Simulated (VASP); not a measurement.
Runs of VASP 6.6.1 on Ta. The structure is that of space group Im-3m (No. 229), or close to it. The cells are those of the table. 

```tsv
task	level	potentials or basis	cell	cutoff (eV)	gap on the mesh (eV)	pressure (GPa)	relaxed volume (Å³/atom)
single point	LDA	VASP PAW LDA potentials, release 64 (Ta_pv)	a = 2.818 Å, angles 109.5°, 1 atom	500	none	(b)	-
relaxation of cell and atoms	RPBE	VASP PAW PBE potentials, release 64 (Ta_pv)	relaxed from a = 2.860 Å, angles 109.5°, 1 atom	500	none	-0.2	18.67
relaxation of cell and atoms	r2SCAN+rVV10	VASP PAW PBE potentials, release 64 (Ta_pv)	relaxed from a = 2.860 Å, angles 109.5°, 1 atom	550	none	0.0	18.03
single point	r2SCAN	VASP PAW PBE potentials, release 64 (Ta_pv)	a = 2.864 Å, angles 109.5°, 1 atom	550	none	0.6	-
single point	r2SCAN+rVV10	VASP PAW PBE potentials, release 64 (Ta_pv)	a = 2.856 Å, angles 109.5°, 1 atom	550	none	(a)	-
```

Alike in all rows: no spin polarisation; k mesh 13 × 13 × 13; smearing gaussian 0.05 eV.

Task: Fill in the values left out.

Result: (a) 1.3; (b) 0.7.

Caveats: spin-orbit coupling is left out, which moves the levels of the heavy elements; the PAW data sets were made with another functional, which shifts forces and pressure a little (at least some runs).

A k mesh can miss the band edges, and the runs leave out spin-orbit coupling on Ta.

A gap of «none» marks levels without a gap at the run's occupations.

Timing: 5 timed runs behind this took 9.2 s to 3.3 min of wall time each (median 57 s), on one MPI rank of Intel Xeon (Emerald Rapids) or Intel Xeon 8481C. Among them: LDA single point, 9.2 s; RPBE cell relaxation, 14 s; r2SCAN single point, 57 s. Launch command: `mpirun -np 1 vasp_std > vasp.out`. This isn't a like-for-like benchmark. The hosts were shared, so the times are rough.
